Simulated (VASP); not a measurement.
# SiSe3 (P6_3/m) in VASP: a series of runs

SiSe3 is run at these levels: PBE; tasks: single point.

Program: VASP 6.6.1. These are calculated values, not measurements. Logs are shortened: lines on timing, memory, paths and dates and some standing lists are left out, and cuts for length are marked.

## Step 1: The cell of the first run

It takes space group P6_3/m (No. 176, hexagonal). Conventional cell: a = 5.802 Å, b = 5.802 Å, c = 8.814 Å, α = 90.00°, β = 90.00°, γ = 120.00°. Within 2.9 Å of Si (site symmetry -6) lie 3 Se at 2.23 Å. Within 2.9 Å of Se (site symmetry m) lie 1 Si at 2.23 Å.

## Step 2: Single point, PBE

File INCAR:

```
SYSTEM = SiSe3
PREC = Accurate
ENCUT = 520
EDIFF = 1E-6
ISMEAR = 1
SIGMA = 0.2773
LREAL = .FALSE.
LASPH = .TRUE.
NELM = 80
ALGO = Normal
ISIF = 2
LWAVE = .FALSE.
LCHARG = .FALSE.
GGA = PE
NBANDS = 32
```

File KPOINTS:

```
Automatic mesh
0
G
  4 4 3
  0 0 0
```

File POSCAR:

```
SiSe3
1.0
    2.9008856695      5.0244813665      0.0000000000
   -2.9008856695      5.0244813665      0.0000000000
    0.0000000000      0.0000000000      8.8135795012
Si Se
2 6
Direct
    0.6666666667      0.6666666667      0.2500000000
    0.3333333333      0.3333333333      0.7500000000
    0.2828035064      1.0502927687      0.2500000000
   -0.0502927687      0.3330962751      0.7500000000
    0.6669037249      0.2828035064      0.2500000000
    0.7171964936     -0.0502927687      0.7500000000
    1.0502927687      0.6669037249      0.2500000000
    0.3330962751      0.7171964936      0.7500000000
```

Potentials or basis: VASP PAW PBE potentials, release 64 (Si, Se).

Run with:

```console
$ cat potpaw_PBE.64/Si/POTCAR potpaw_PBE.64/Se/POTCAR > POTCAR
$ mpirun -np 1 vasp_std > vasp.out
```

OUTCAR:

```text
SYSTEM = SiSe3
   PREC = Accurate
   ENCUT = 520
   EDIFF = 1E-6
   ISMEAR = 1
   LREAL = .FALSE.
   LASPH = .TRUE.
   NELM = 80
   ISIF = 2
   GGA = PE

 ion  position               nearest neighbor table
   1  0.667  0.667  0.250-   7 2.23   3 2.23   5 2.23
   2  0.333  0.333  0.750-   4 2.23   6 2.23   8 2.23
   3  0.283  0.050  0.250-   1 2.23
   4  0.950  0.333  0.750-   2 2.23
   5  0.667  0.283  0.250-   1 2.23
   6  0.717  0.950  0.750-   2 2.23
   7  0.050  0.667  0.250-   1 2.23
   8  0.333  0.717  0.750-   2 2.23

  LATTYP: Found a hexagonal cell.
 ALAT       =     5.8017713390
 C/A-ratio  =     1.5191187288

  Lattice vectors:

 A1 = (   2.9008856695,  -5.0244813665,   0.0000000000)
 A2 = (   2.9008856695,   5.0244813665,   0.0000000000)
 A3 = (   0.0000000000,   0.0000000000,   8.8135795012)

Analysis of symmetry for initial positions (statically):
=====================================================================
 Subroutine PRICEL returns:
 Original cell was already a primitive cell.

 Routine SETGRP: Setting up the symmetry group for a
 hexagonal supercell.

 Subroutine GETGRP returns: Found 12 space group operations
 (whereof  6 operations were pure point group operations)
 out of a pool of 24 trial point group operations.

The static configuration has the point symmetry S_6 .
 The point group associated with its full space group is C_6h.

Analysis of symmetry for dynamics (positions and initial velocities):
=====================================================================
 Subroutine PRICEL returns:
 Original cell was already a primitive cell.

 Routine SETGRP: Setting up the symmetry group for a
 hexagonal supercell.

 Subroutine GETGRP returns: Found 12 space group operations
 (whereof  6 operations were pure point group operations)
 out of a pool of 24 trial point group operations.

The dynamic configuration has the point symmetry S_6 .
 The point group associated with its full space group is C_6h.

 Subroutine INISYM returns: Found 12 space group operations
 (whereof  6 operations are pure point group operations),
 and found     1 'primitive' translations

----------------------------------------------------------------------------------------

                                     Primitive cell

  volume of cell :     256.9237

  direct lattice vectors                    reciprocal lattice vectors
     2.900885670  5.024481366  0.000000000     0.172361153  0.099512758  0.000000000
    -2.900885670  5.024481366  0.000000000    -0.172361153  0.099512758  0.000000000
     0.000000000  0.000000000  8.813579501     0.000000000  0.000000000  0.113461279

  length of vectors
     5.801771339  5.801771339  8.813579501     0.199025517  0.199025517  0.113461279

  position of ions in fractional coordinates (direct lattice)
     0.666666667  0.666666667  0.250000000
     0.333333333  0.333333333  0.750000000
     0.282803506  0.050292769  0.250000000
     0.949707231  0.333096275  0.750000000
     0.666903725  0.282803506  0.250000000
     0.717196494  0.949707231  0.750000000
     0.050292769  0.666903725  0.250000000
     0.333096275  0.717196494  0.750000000

  ion indices of the primitive-cell ions
   primitive index   ion index
                 1           1
                 2           2
                 3           3
                 4           4
                 5           5
                 6           6
                 7           7
                 8           8

----------------------------------------------------------------------------------------

 KPOINTS: Automatic mesh

Automatic generation of k-mesh.
 Grid dimensions read from file:
 generate k-points for:    4    4    3

 Generating k-lattice:

  Cartesian coordinates                     Fractional coordinates (reciprocal lattice)
     0.043090288  0.024878190  0.000000000     0.250000000  0.000000000  0.000000000
    -0.043090288  0.024878190  0.000000000     0.000000000  0.250000000  0.000000000
     0.000000000  0.000000000  0.037820426     0.000000000  0.000000000  0.333333333

  Length of vectors
     0.049756379  0.049756379  0.037820426

  Shift w.r.t. Gamma in fractional coordinates (k-lattice)
     0.000000000  0.000000000  0.000000000

 Subroutine IBZKPT returns following result:
 ===========================================

 Found      8 irreducible k-points:

 Following reciprocal coordinates:
            Coordinates               Weight
  0.000000  0.000000  0.000000      1.000000
  0.250000  0.000000  0.000000      6.000000
  0.500000  0.000000  0.000000      3.000000
  0.500000  0.250000  0.000000      6.000000
  0.000000  0.000000  0.333333      2.000000
  0.250000  0.000000  0.333333     12.000000
  0.500000  0.000000  0.333333      6.000000
  0.500000  0.250000  0.333333     12.000000
   k-points           NKPTS =      8   k-points in BZ     NKDIM =      8   number of bands    NBANDS=     32
   number of dos      NEDOS =    301   number of ions     NIONS =      8
   total plane-waves  NPLWV = 161280
   dimension x,y,z NGX =    48 NGY =   48 NGZ =   70
   dimension x,y,z NGXF=    96 NGYF=   96 NGZF=  140
   ions per type =               2   6
   NGX,Y,Z   is equivalent  to a cutoff of  13.75, 13.75, 13.20 a.u.
   NGXF,Y,Z  is equivalent  to a cutoff of  27.51, 27.51, 26.41 a.u.
 SYSTEM =  SiSe3
   PREC   = accura    normal or accurate (medium, high low for compatibility)
   ISTART =      0    job   : 0-new  1-cont  2-samecut
   ICHARG =      2    charge: 1-file 2-atom 10-const
   ISPIN  =      1    spin polarized calculation?
   LNONCOLLINEAR =      F non collinear calculations
   LSORBIT =      F    spin-orbit coupling
   LASPH  =      T    aspherical Exc in radial PAW
   ENCUT  =  520.0 eV  38.22 Ry    6.18 a.u.  10.79 10.79 16.39*2*pi/ulx,y,z
   NELM   =     80;   NELMIN=  2; NELMDL= -5     # of ELM steps
   EDIFF  = 0.1E-05   stopping-criterion for ELM
   LREAL  =      F    real-space projection
   EDIFFG = 0.1E-04   stopping-criterion for IOM
   NSW    =      0    number of steps for IOM
   IBRION =     -1    ionic relax: 0-MD 1-quasi-New 2-CG
   NFREE  =      0    steps in history (QN), initial steepest desc. (CG)
   ISIF   =      2    stress and relaxation
   ISYM   =      2    0-nonsym 1-usesym 2-fastsym
   POTIM  = 0.5000    time-step for ionic-motion
   TEBEG  =    0.0;   TEEND  =   0.0 temperature during run
   PSTRESS=    0.0 pullay stress
   NELECT =      44.0000    total number of electrons
   NUPDOWN=      -1.0000    fix difference up-down
   EMIN   =  10.00;   EMAX   =-10.00  energy-range for DOS
   EFERMI =   0.00;   METHOD = LEGACY
   ISMEAR =     1;   SIGMA  =   0.28  broadening in eV -4-tet -1-fermi 0-gaus
   EFERMI_NEDOS =   21; number of points for ismear=-14 and -15
   IALGO  =     38    algorithm
   IMIX   =      4    mixing-type and parameters
     AMIX     =   0.40;   BMIX     =  1.00
     AMIX_MAG =   1.60;   BMIX_MAG =  1.00
  volume/ion in A,a.u.               =      32.12       216.73
  Fermi-wavevector in a.u.,A,eV,Ry     =   0.909127  1.718000 11.245366  0.826511
  Thomas-Fermi vector in A             =   2.033134
   LORBIT       =      0    0 simple, 1 ext, 2 COOP (PROOUT), +10 PAW based schemes
   GGA     = PE    functional components
   LHFCALC =     F    Hartree Fock is set to
   AEXX    =    0.0000 exact exchange contribution
   IVDW    =     0    specifies the selected vdW correction
   LEPSILON=     F    determine dielectric tensor
   LRPA    =     F    only Hartree local field effects (RPA)
 non-spin polarized calculation
 Methfessel and Paxton  Order N= 1 SIGMA  =   0.28
  energy-cutoff  :      520.00
  volume of cell :      256.92
 maximum number of plane-waves:      6940
 NGX is ok and might be reduce to    48

 number of electron      44.0000000 magnetization

 Free energy of the ion-electron system (eV)
  ---------------------------------------------------
  ext. energy  EPLUGINS =         0.00000000
  ---------------------------------------------------
  free energy    TOTEN  =       -30.76666609 eV

  energy without entropy =      -30.77339985  energy(sigma->0) =      -30.76891068

 E-fermi :   0.9330     XC(G=0):  -7.8085

 val. band max:        0.5763223450   @ k =   0.0000   0.0000   0.0000
 cond. band min:       0.9930349415   @ k =   0.5000   0.0000   0.0000
 fundamental gap:      0.4167125965
 Fermi energy:         0.9330028005

 k-point     1 :       0.0000    0.0000    0.0000
  band No.  band energies     occupation
      1     -13.0550      2.00000
      2     -12.9817      2.00000
      3     -10.8582      2.00000
      4     -10.8582      2.00000
      5     -10.8537      2.00000
      6     -10.8537      2.00000
[... 24 lines left out ...]
     31       7.5950      0.00000
     32       7.6008      0.00000

 k-point     2 :       0.2500    0.0000    0.0000
  band No.  band energies     occupation
      1     -12.7929      2.00000
      2     -12.7225      2.00000
      3     -11.2232      2.00000
      4     -11.1891      2.00000
      5     -11.0333      2.00000
      6     -11.0164      2.00000
[... 24 lines left out ...]
     31       7.0781      0.00000
     32       7.4047      0.00000

 k-point     3 :       0.5000    0.0000    0.0000
  band No.  band energies     occupation
      1     -12.1373      2.00000
      2     -12.1092      2.00000
      3     -11.9807      2.00000
      4     -11.9539      2.00000
      5     -11.1647      2.00000
      6     -11.1439      2.00000
[... 24 lines left out ...]
     31       6.8481      0.00000
     32       6.8820      0.00000

 k-point     4 :       0.5000    0.2500    0.0000
  band No.  band energies     occupation
      1     -12.3088      2.00000
      2     -12.2460      2.00000
      3     -11.5471      2.00000
      4     -11.5294      2.00000
      5     -11.4667      2.00000
      6     -11.4478      2.00000
[... 24 lines left out ...]
     31       6.2120     -0.00000
     32       6.2273     -0.00000

 k-point     5 :       0.0000    0.0000    0.3333
  band No.  band energies     occupation
      1     -13.0370      2.00000
      2     -13.0004      2.00000
      3     -10.8571      2.00000
      4     -10.8571      2.00000
      5     -10.8548      2.00000
      6     -10.8548      2.00000
[... 24 lines left out ...]
     31       7.4412      0.00000
     32       7.5847      0.00000

 k-point     6 :       0.2500    0.0000    0.3333
  band No.  band energies     occupation
      1     -12.7756      2.00000
      2     -12.7404      2.00000
      3     -11.2147      2.00000
      4     -11.1976      2.00000
      5     -11.0291      2.00000
      6     -11.0206      2.00000
[... 24 lines left out ...]
     31       7.0890      0.00000
     32       7.2708      0.00000

 k-point     7 :       0.5000    0.0000    0.3333
  band No.  band energies     occupation
      1     -12.1273      2.00000
      2     -12.1126      2.00000
      3     -11.9780      2.00000
      4     -11.9640      2.00000
      5     -11.1595      2.00000
      6     -11.1491      2.00000
[... 24 lines left out ...]
     31       6.8661      0.00000
     32       6.8883      0.00000

 k-point     8 :       0.5000    0.2500    0.3333
  band No.  band energies     occupation
      1     -12.2933      2.00000
      2     -12.2619      2.00000
      3     -11.5393      2.00000
      4     -11.5294      2.00000
      5     -11.4666      2.00000
      6     -11.4562      2.00000
[... 24 lines left out ...]
     31       6.2349     -0.00000
     32       6.2452     -0.00000

------------------------ aborting loop because EDIFF is reached ----------------------------------------

  FORCE on cell =-STRESS in cart. coord.  units (eV):
  Direction    XX          YY          ZZ          XY          YZ          ZX
  --------------------------------------------------------------------------------------
  -------------------------------------------------------------------------------------
  Total        0.2372954      0.2372954      0.0130238     -0.0000000      0.0000000      0.0000000
  in kB        1.4797753      1.4797753      0.0812166     -0.0000002      0.0000000      0.0000000
  external PRESSURE =       1.0135890 kB  Pullay stress =       0.0000000 kB

 VOLUME and BASIS-vectors are now :
 -----------------------------------------------------------------------------
  energy-cutoff  :      520.00
  volume of cell :      256.92
      direct lattice vectors                 reciprocal lattice vectors
     2.900885670  5.024481366  0.000000000     0.172361153  0.099512758  0.000000000
    -2.900885670  5.024481366  0.000000000    -0.172361153  0.099512758  0.000000000
     0.000000000  0.000000000  8.813579501     0.000000000  0.000000000  0.113461279

 POSITION                                       TOTAL-FORCE (eV/Angst)
 -----------------------------------------------------------------------------------
      0.00000      6.69931      2.20339         0.000000     -0.000000      0.000000
      0.00000      3.34965      6.61018         0.000000      0.000000     -0.000000
      0.67449      1.67364      2.20339        -0.061623      0.004152     -0.000000
      1.78872      6.44542      6.61018        -0.034407     -0.051291     -0.000000
      1.11423      4.77179      2.20339         0.027216     -0.055443     -0.000000
     -0.67449      8.37533      6.61018         0.061623     -0.004152      0.000000
     -1.78872      3.60354      2.20339         0.034407      0.051291     -0.000000
     -1.11423      5.27718      6.61018        -0.027216      0.055443      0.000000
 -----------------------------------------------------------------------------------
    total drift:                                0.000000      0.000000      0.000000

  FREE ENERGIE OF THE ION-ELECTRON SYSTEM (eV)
  ---------------------------------------------------
  free  energy   TOTEN  =       -30.7666660941 eV

  energy  without entropy=      -30.7733998534  energy(sigma->0) =      -30.76891068
```

Wall time 37 s (1 thread of Intel Xeon 6975P-C (Granite Rapids), shared host); peak memory 0.39 GiB.

What came out:

* Free energy: -30.7667 eV
* Pressure: 0.1 GPa
* Largest force: 0.062 eV/Å
* Band gap on the k mesh: zero (bands 22 and 23 overlap by 1.11 eV)

Forces in eV/Å, atoms in the order of the input:
```
Si   0.000  0.000  0.000
Si   0.000  0.000  0.000
Se  -0.062  0.004  0.000
Se  -0.034 -0.051  0.000
Se   0.027 -0.055  0.000
Se   0.062 -0.004  0.000
Se   0.034  0.051  0.000
Se  -0.027  0.055  0.000
```

Stress tensor (GPa, compression positive):
```
0.15 0.00 0.00
0.00 0.15 0.00
0.00 0.00 0.01
```

Caveat: this functional lacks dispersion, which binds layers or chains, so the pressure and a relaxed spacing across them are unreliable.

(Part 1 of 2 ends here.)

The gap in the log of VASP goes by the Fermi energy; the results here count the filled bands.